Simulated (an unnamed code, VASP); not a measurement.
# CdO in VASP and in the unnamed code

File INCAR:

```
SYSTEM = CdO
ALGO = Normal ; EDIFF = 1E-6
ENCUT = 600 ; GGA = PS
GGA_COMPAT = .FALSE. ; ISIF = 2
ISMEAR = -1 ; LASPH = .TRUE.
LCHARG = .TRUE. ; LELF = .TRUE.
LREAL = .FALSE. ; LVHAR = .TRUE.
LWAVE = .FALSE. ; NBANDS = 16
NELM = 120 ; PREC = Accurate
SIGMA = 0.05
```

KPOINTS

```
k-points
0
G
  5 5 5
  0 0 0
```

File POSCAR:

```
CdO
1.0
    0.0000000000      2.3495000000      2.3495000000
    2.3495000000      0.0000000000      2.3495000000
    2.3495000000      2.3495000000      0.0000000000
Cd O
1 1
Direct
    0.0000000000      0.0000000000      0.0000000000
    0.5200000000      0.5000000000      0.5000000000
```

Input for the unnamed code:

```yaml
crystal:
  lattice:
    - [0.0, 2.3495, 2.3495]
    - [2.3495, 0.0, 2.3495]
    - [2.3495, 2.3495, 0.0]
  atoms:
    - { symbol: Cd, position: [0.0, 0.0, 0.0] }
    - { symbol: O, position: [0.52, 0.5, 0.5] }
kpoints:
  mp_grid:
    grid: [5, 5, 5]
hamiltonian:
  xc: pbesol
scf:
  occupations:
    method: fermi_dirac
    width: 0.05
output:
  forces: true
```

Alike in both runs: task single point; functional PBEsol; k mesh 5 × 5 × 5; occupations fermi-dirac, width 0.05 eV; no spin polarisation.

```csv
,VASP,unnamed code
version,VASP 6.6.1,unnamed code
potentials or method,"VASP PAW PBE potentials, release 64 (Cd, O)","plane waves, PAW"
plane-wave cutoff (eV),600,420
valence electrons in the cell,18,26
```

|  | VASP | unnamed code | unnamed code less VASP |
| --- | --- | --- | --- |
| gap on the k mesh at the Fermi level (eV) | none | none | - |
| rms of the force components (eV/Å) | 0.139 | 0.124 | -0.0155 |

VASP's potentials were made for PBE, not for PBEsol. Atom by atom the forces differ by 0.016 eV/Å (rms over components). A gap of «none» marks a metal or a gap that the smearing closes. VASP's potentials hold 18 valence electrons a cell and the unnamed code's 26, so a difference there can come from the potentials and not from the codes.

The k mesh is coarse, so the values compare programs but aren't converged.
